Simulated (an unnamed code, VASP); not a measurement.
# Two plane-wave programs on Zr2CO2

Contents of POSCAR:

```
Zr2CO2
1.0
    3.2971906417      0.0000000000      0.0000000000
   -1.6485953208      2.8554508569      0.0000000000
    0.0000000000      0.0000000000     26.1600000000
O Zr C
2 2 1
Direct
    0.6666666667      0.3333333333      0.5405600229
    0.3333333333      0.6666666667      0.7167511141
    0.3333333333      0.6666666667      0.5751903365
    0.6666666667      0.3333333333      0.6820511886
    0.0000000000      0.0000000000      0.6286169810
```

File INCAR.step1:

```
SYSTEM = Zr2CO2
  PREC = Accurate
  ENCUT = 580
  ISMEAR = 0
  SIGMA = 0.04
  LREAL = .False.
  LASPH = .True.
  NELM = 120
  LDIPOL = .True.
  IDIPOL = 3
  DIPOL = 0.5 0.5 0.629
  NBANDS = 28
  GGA = PE
  ALGO = Normal
  EDIFF = 1E-5
  LWAVE = .True.
  LCHARG = .False.
  GGA_COMPAT = .False.
  NELMDL = -8
```

Contents of INCAR.step2:

```
SYSTEM = Zr2CO2
  PREC = Accurate
  ENCUT = 580
  EDIFF = 1E-6
  ISMEAR = 0
  SIGMA = 0.04
  LREAL = .False.
  LASPH = .True.
  NELM = 120
  ALGO = Normal
  ISIF = 2
  LWAVE = .False.
  LCHARG = .False.
  LDIPOL = .True.
  IDIPOL = 3
  DIPOL = 0.5 0.5 0.629
  METAGGA = R2SCAN
  LMIXTAU = .True.
  LUSE_VDW = .True.
  IVDW_NL = 2
  BPARAM = 11.95
  CPARAM = 0.0093
  NBANDS = 28
  ISTART = 1
  GGA_COMPAT = .False.
```

File KPOINTS:

```
Automatic mesh
0
Gamma
  12 12 1
  0 0 0
```

Input for the unnamed code:

```yaml
crystal:
  lattice:
    - [3.2971906417, 0.0, 0.0]
    - [-1.6485953208, 2.8554508569, 0.0]
    - [0.0, 0.0, 26.16]
  atoms:
    - { symbol: O, position: [0.6666666667, 0.3333333333, 0.5405600229] }
    - { symbol: Zr, position: [0.3333333333, 0.6666666667, 0.5751903365] }
    - { symbol: C, position: [0.0, 0.0, 0.628616981] }
    - { symbol: Zr, position: [0.6666666667, 0.3333333333, 0.6820511886] }
    - { symbol: O, position: [0.3333333333, 0.6666666667, 0.7167511141] }
basis:
  ecutwfc: 500
kpoints:
  mp_grid: { grid: [12, 12, 1] }
hamiltonian:
  xc: r2scan
  dispersion: rvv10
  pseudopotentials: { kind: paw, paw: { folder: soft_1 } }
scf:
  occupations: { method: gaussian, width: 0.04 }
  n_extra_bands: 7
  max_iter: 160
output:
  forces: true
  eigenvalues: true
  write_density: true
  write_potential: true
  elf: true
  volumetric_format: npy
efield:
  axis: 3
  dipole_correction: true
```

Alike in both runs: task single point; functional r2SCAN; dispersion rVV10; k mesh 12 × 12 × 1; occupations gaussian, width 0.04 eV; no spin polarisation.

|  | VASP | unnamed code |
| --- | --- | --- |
| version | VASP 6.6.1 | unnamed code |
| potentials or method | VASP PAW PBE potentials, release 64 (O, Zr_sv, C), cutoff 580 eV | scalar-relativistic, plane waves, PAW |
| valence electrons in the cell | 40 | 40 |

VASP gave:

```
gap on the k mesh at the Fermi level (eV) : 1.24
least direct gap on the mesh (eV)         : 2.14
rms of the force components (eV/Å)        : 0.020
```

Task: What did the unnamed code give for the same quantities?

Result: gap on the k mesh at the Fermi level (eV): 1.24; least direct gap on the mesh (eV): 2.14; rms of the force components (eV/Å): 0.008.

VASP's potentials were made for PBE, not for r2SCAN. The unnamed code's warnings: xc potential rough in thin density.

Time and hardware:

- unnamed code: 41 s of wall time on 2 threads of an AMD EPYC 7R43 (Zen 3), started by `dft run input.yaml --threads 2 --pin off --max-ram 5120MiB --backend cpu --events-out ev --progress --plain --runs-dir out`.

Each run was timed once on a host shared with other jobs, which can slow it. A time includes anything else that the run computed. The unnamed code was a development build. These times show the scale of the cost.
